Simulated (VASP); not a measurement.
# Mn3Sb (Pm-3m) in VASP: further runs

Aim: see how the results for Mn3Sb move with the level of theory and the settings. Levels: PBEsol, r2SCAN. Tasks: single point.

Program: VASP 6.6.1. These are calculated values, not measurements. Logs are shortened: lines on timing, memory, paths and dates and some standing lists are left out, and cuts for length are marked.

## (1) The cell of the first run

It takes space group Pm-3m (No. 221, cubic). Conventional cell: a = 4.035 Å, b = 4.035 Å, c = 4.035 Å, α = 90.00°, β = 90.00°, γ = 90.00°. Within 3.8 Å of Mn (site symmetry 4/mmm) lie 8 Mn at 2.85 Å and 4 Sb at 2.85 Å. Sb (site symmetry m-3m) has 12 Mn at 2.85 Å within 3.8 Å.

## (2) Single point, PBEsol

File INCAR:

```
SYSTEM = Mn3Sb
PREC = Accurate ; ENCUT = 520
EDIFF = 1E-7 ; ISMEAR = -5
SIGMA = 0.1 ; LREAL = .FALSE.
LASPH = .TRUE. ; NELM = 60
ALGO = Normal ; ISIF = 2
LWAVE = .FALSE. ; LCHARG = .FALSE.
GGA = PS ; NBANDS = 30
```

File KPOINTS:

```
Automatic mesh
0
G
  5 5 5
  0 0 0
```

File POSCAR:

```
Mn3Sb
1.0
    4.0347720000      0.0000000000      0.0000000000
    0.0000000000      4.0347720000      0.0000000000
    0.0000000000      0.0000000000      4.0347720000
Mn Sb
3 1
Direct
    0.0000000000      0.5000000000      0.5000000000
    0.5000000000      0.0000000000      0.5000000000
    0.5000000000      0.5000000000      0.0000000000
    0.0000000000      0.0000000000      0.0000000000
```

Potentials or basis: VASP PAW PBE potentials, release 64 (Mn_pv, Sb).

Command:

```
cat potpaw_PBE.64/Mn_pv/POTCAR potpaw_PBE.64/Sb/POTCAR > POTCAR
mpirun -np 1 vasp_std > vasp.out
```

OUTCAR:

```text
SYSTEM = Mn3Sb
   PREC = Accurate
   ENCUT = 520
   EDIFF = 1E-7
   ISMEAR = -5
   LREAL = .FALSE.
   LASPH = .TRUE.
   NELM = 60
   ISIF = 2
   GGA = PS

 ion  position               nearest neighbor table
   1  0.000  0.500  0.500-   2 2.85   3 2.85   4 2.85   3 2.85   4 2.85   2 2.85   4 2.85   4 2.85
                             2 2.85   3 2.85   3 2.85   2 2.85
   2  0.500  0.000  0.500-   1 2.85   3 2.85   4 2.85   3 2.85   4 2.85   1 2.85   3 2.85   3 2.85
                             1 2.85   4 2.85   4 2.85   1 2.85
   3  0.500  0.500  0.000-   1 2.85   2 2.85   4 2.85   1 2.85   2 2.85   2 2.85   4 2.85   2 2.85
                             1 2.85   4 2.85   1 2.85   4 2.85
   4  0.000  0.000  0.000-   1 2.85   2 2.85   3 2.85   1 2.85   2 2.85   1 2.85   3 2.85   1 2.85
                             2 2.85   3 2.85   2 2.85   3 2.85

  LATTYP: Found a simple cubic cell.
 ALAT       =     4.0347720000

  Lattice vectors:

 A1 = (   4.0347720000,   0.0000000000,   0.0000000000)
 A2 = (   0.0000000000,   4.0347720000,   0.0000000000)
 A3 = (   0.0000000000,   0.0000000000,   4.0347720000)

Analysis of symmetry for initial positions (statically):
=====================================================================
 Subroutine PRICEL returns:
 Original cell was already a primitive cell.

 Routine SETGRP: Setting up the symmetry group for a
 simple cubic supercell.

 Subroutine GETGRP returns: Found 48 space group operations
 (whereof 48 operations were pure point group operations)
 out of a pool of 48 trial point group operations.

The static configuration has the point symmetry O_h .

Analysis of symmetry for dynamics (positions and initial velocities):
=====================================================================
 Subroutine PRICEL returns:
 Original cell was already a primitive cell.

 Routine SETGRP: Setting up the symmetry group for a
 simple cubic supercell.

 Subroutine GETGRP returns: Found 48 space group operations
 (whereof 48 operations were pure point group operations)
 out of a pool of 48 trial point group operations.

The dynamic configuration has the point symmetry O_h .

 Subroutine INISYM returns: Found 48 space group operations
 (whereof 48 operations are pure point group operations),
 and found     1 'primitive' translations

----------------------------------------------------------------------------------------

[... 82 lines left out ...]
   NELM   =     60;   NELMIN=  2; NELMDL= -5     # of ELM steps
   EDIFF  = 0.1E-06   stopping-criterion for ELM
   LREAL  =      F    real-space projection
   EDIFFG = 0.1E-05   stopping-criterion for IOM
   NSW    =      0    number of steps for IOM
   IBRION =     -1    ionic relax: 0-MD 1-quasi-New 2-CG
   NFREE  =      0    steps in history (QN), initial steepest desc. (CG)
   ISIF   =      2    stress and relaxation
   ISYM   =      2    0-nonsym 1-usesym 2-fastsym
   POTIM  = 0.5000    time-step for ionic-motion
   TEBEG  =    0.0;   TEEND  =   0.0 temperature during run
   PSTRESS=    0.0 pullay stress
   NELECT =      44.0000    total number of electrons
   NUPDOWN=      -1.0000    fix difference up-down
   EMIN   =  10.00;   EMAX   =-10.00  energy-range for DOS
   EFERMI =   0.00;   METHOD = LEGACY
   ISMEAR =    -5;   SIGMA  =   0.10  broadening in eV -4-tet -1-fermi 0-gaus
   EFERMI_NEDOS =   21; number of points for ismear=-14 and -15
   IALGO  =     38    algorithm
   IMIX   =      4    mixing-type and parameters
     AMIX     =   0.40;   BMIX     =  1.00
     AMIX_MAG =   1.60;   BMIX_MAG =  1.00
  volume/ion in A,a.u.               =      16.42       110.81
  Fermi-wavevector in a.u.,A,eV,Ry     =   1.432430  2.706900 27.917190  2.051856
  Thomas-Fermi vector in A             =   2.552058
   LORBIT       =      0    0 simple, 1 ext, 2 COOP (PROOUT), +10 PAW based schemes
   GGA     = PS    functional components
   LHFCALC =     F    Hartree Fock is set to
   AEXX    =    0.0000 exact exchange contribution
   IVDW    =     0    specifies the selected vdW correction
   LEPSILON=     F    determine dielectric tensor
   LRPA    =     F    only Hartree local field effects (RPA)
 non-spin polarized calculation
 Fermi weights with tetrahedron method with Bloechl corrections
  energy-cutoff  :      520.00
  volume of cell :       65.68
 maximum number of plane-waves:      1791
 NGX is ok and might be reduce to    30
   NGX = 15   NGY = 15   NGZ = 15

 number of electron      44.0000102 magnetization

 Free energy of the ion-electron system (eV)
  ---------------------------------------------------
  ext. energy  EPLUGINS =         0.00000000
  ---------------------------------------------------
  free energy    TOTEN  =       -30.10763090 eV

  energy without entropy =      -30.10763090  energy(sigma->0) =      -30.10763090

 E-fermi :   8.2080     XC(G=0): -12.0065

 val. band max:        8.2165246766   @ k =   0.2000   0.2000   0.0000
 cond. band min:       8.2107344512   @ k =   0.4000   0.4000   0.2000
 fundamental gap:     -0.0057902254
 Fermi energy:         8.2079841846

 k-point     1 :       0.0000    0.0000    0.0000
  band No.  band energies     occupation
      1     -39.4999      2.00000
      2     -39.4999      2.00000
      3     -39.4999      2.00000
      4     -39.4293      2.00000
      5     -39.4293      2.00000
      6     -39.4293      2.00000
[... 319 lines left out ...]
     29       9.2345      0.00000
     30      12.1755      0.00000

------------------------ aborting loop because EDIFF is reached ----------------------------------------

  FORCE on cell =-STRESS in cart. coord.  units (eV):
  Direction    XX          YY          ZZ          XY          YZ          ZX
  --------------------------------------------------------------------------------------
  -------------------------------------------------------------------------------------
  Total      -13.2120132    -13.2120132    -13.2120132     -0.0000000      0.0000000      0.0000000
  in kB     -322.2720094   -322.2720094   -322.2720094     -0.0000000      0.0000000      0.0000000
  external PRESSURE =    -322.2720094 kB  Pullay stress =       0.0000000 kB

 VOLUME and BASIS-vectors are now :
 -----------------------------------------------------------------------------
  energy-cutoff  :      520.00
  volume of cell :       65.68
      direct lattice vectors                 reciprocal lattice vectors
     4.034772000  0.000000000  0.000000000     0.247845479  0.000000000  0.000000000
     0.000000000  4.034772000  0.000000000     0.000000000  0.247845479  0.000000000
     0.000000000  0.000000000  4.034772000     0.000000000  0.000000000  0.247845479

 POSITION                                       TOTAL-FORCE (eV/Angst)
 -----------------------------------------------------------------------------------
      0.00000      2.01739      2.01739         0.000000      0.000000      0.000000
      2.01739      0.00000      2.01739         0.000000      0.000000      0.000000
      2.01739      2.01739      0.00000         0.000000      0.000000      0.000000
      0.00000      0.00000      0.00000         0.000000      0.000000      0.000000
 -----------------------------------------------------------------------------------
    total drift:                                0.000000      0.000000     -0.000000

  FREE ENERGIE OF THE ION-ELECTRON SYSTEM (eV)
  ---------------------------------------------------
  free  energy   TOTEN  =       -30.1076309018 eV

  energy  without entropy=      -30.1076309018  energy(sigma->0) =      -30.10763090
```

stdout:

```text
POSCAR found type information on POSCAR MnSb
 POSCAR found :  2 types and       4 ions
 scaLAPACK will be used
 -----------------------------------------------------------------------------
[... 23 lines left out ...]
|     Tetrahedron method does not include variations of the Fermi             |
|     occupations, so forces and stress will be inaccurate. We suggest        |
|     using a different smearing scheme ISMEAR = 1 or 2 for metals in         |
|     relaxations.                                                            |
|                                                                             |
 -----------------------------------------------------------------------------
```

It took 13 s on 1 thread of Intel Xeon 6975P-C (Granite Rapids), shared host; peak memory 0.17 GiB.

What came out:

```yaml
Free_energy: -30.1076 eV
Pressure: -32.2 GPa
Band_gap_on_the_k_mesh: zero (bands 22 and 23 overlap by 0.22 eV)
```

Caveat: the cell stands under tension; the PAW data sets were made with another functional, which shifts forces and pressure a little; spin-orbit coupling is left out, which moves the levels of the heavy elements; the run has no spin polarisation; tetrahedron occupations give inexact forces and stress in metals. Spin polarisation is off, so any magnetic state and its effect on volume and gap are missing.

## (3) Single point, r2SCAN

POSCAR is that of step 2.

File INCAR.step1:

```
SYSTEM = Mn3Sb
  PREC = Accurate
  ENCUT = 520
  ISMEAR = -5
  SIGMA = 0.1
  LREAL = .FALSE.
  LASPH = .TRUE.
  NELM = 100
  NBANDS = 30
  GGA = PE
  ALGO = Normal
  EDIFF = 1E-4
  LWAVE = .TRUE.
  LCHARG = .FALSE.
```

File INCAR.step2:

```
SYSTEM = Mn3Sb
  PREC = Accurate
  ENCUT = 520
  EDIFF = 1E-6
  ISMEAR = -5
  SIGMA = 0.1
  LREAL = .FALSE.
  LASPH = .TRUE.
  NELM = 100
  ALGO = Normal
  ISIF = 2
  LWAVE = .FALSE.
  LCHARG = .FALSE.
  METAGGA = R2SCAN
  LMIXTAU = .TRUE.
  NBANDS = 30
  ISTART = 1
```

KPOINTS is that of step 2.

Potentials or basis: VASP PAW PBE potentials, release 64 (Mn_pv, Sb).

Command:

```
cat potpaw_PBE.64/Mn_pv/POTCAR potpaw_PBE.64/Sb/POTCAR > POTCAR
cp INCAR.step1 INCAR
mpirun -np 1 vasp_std > vasp.out
cp INCAR.step2 INCAR
mpirun -np 1 vasp_std > vasp.out
```

OUTCAR:

```text
SYSTEM = Mn3Sb
   PREC = Accurate
   ENCUT = 520
   EDIFF = 1E-6
   ISMEAR = -5
   LREAL = .FALSE.
   LASPH = .TRUE.
   NELM = 100
   ISIF = 2
   METAGGA = R2SCAN
   ISTART = 1

 ion  position               nearest neighbor table
   1  0.000  0.500  0.500-   2 2.85   3 2.85   4 2.85   3 2.85   4 2.85   2 2.85   4 2.85   4 2.85
                             2 2.85   3 2.85   3 2.85   2 2.85
   2  0.500  0.000  0.500-   1 2.85   3 2.85   4 2.85   3 2.85   4 2.85   1 2.85   3 2.85   3 2.85
[... 522 lines left out ...]
  --------------------------------------------------------------------------------------
  -------------------------------------------------------------------------------------
  Total      -12.7005532    -12.7005532    -12.7005532      0.0000000      0.0000000     -0.0000000
  in kB     -309.7962995   -309.7962995   -309.7962995      0.0000000      0.0000000     -0.0000000
  external PRESSURE =    -309.7962995 kB  Pullay stress =       0.0000000 kB

 VOLUME and BASIS-vectors are now :
 -----------------------------------------------------------------------------
  energy-cutoff  :      520.00
  volume of cell :       65.68
      direct lattice vectors                 reciprocal lattice vectors
     4.034772000  0.000000000  0.000000000     0.247845479  0.000000000  0.000000000
     0.000000000  4.034772000  0.000000000     0.000000000  0.247845479  0.000000000
     0.000000000  0.000000000  4.034772000     0.000000000  0.000000000  0.247845479

 POSITION                                       TOTAL-FORCE (eV/Angst)
 -----------------------------------------------------------------------------------
      0.00000      2.01739      2.01739         0.000000      0.000000      0.000000
      2.01739      0.00000      2.01739         0.000000      0.000000      0.000000
      2.01739      2.01739      0.00000         0.000000      0.000000      0.000000
      0.00000      0.00000      0.00000         0.000000      0.000000      0.000000
 -----------------------------------------------------------------------------------
    total drift:                                0.000000      0.000000     -0.000000

  FREE ENERGIE OF THE ION-ELECTRON SYSTEM (eV)
  ---------------------------------------------------
  free  energy   TOTEN  =       -64.9492780525 eV

  energy  without entropy=      -64.9492780525  energy(sigma->0) =      -64.94927805
```

Run time: 77 s. Hardware: 1 thread of Intel Xeon 6975P-C (Granite Rapids), shared host; peak memory 0.17 GiB.

Results:

- Free energy: -64.9493 eV
- Pressure: -31.0 GPa
- Band gap on the k mesh: zero (bands 22 and 23 overlap by 0.21 eV)

Caveat: the cell stands under tension; the PAW data sets were made with another functional, which shifts forces and pressure a little; spin-orbit coupling is left out, which moves the levels of the heavy elements; the run has no spin polarisation; tetrahedron occupations give inexact forces and stress in metals.
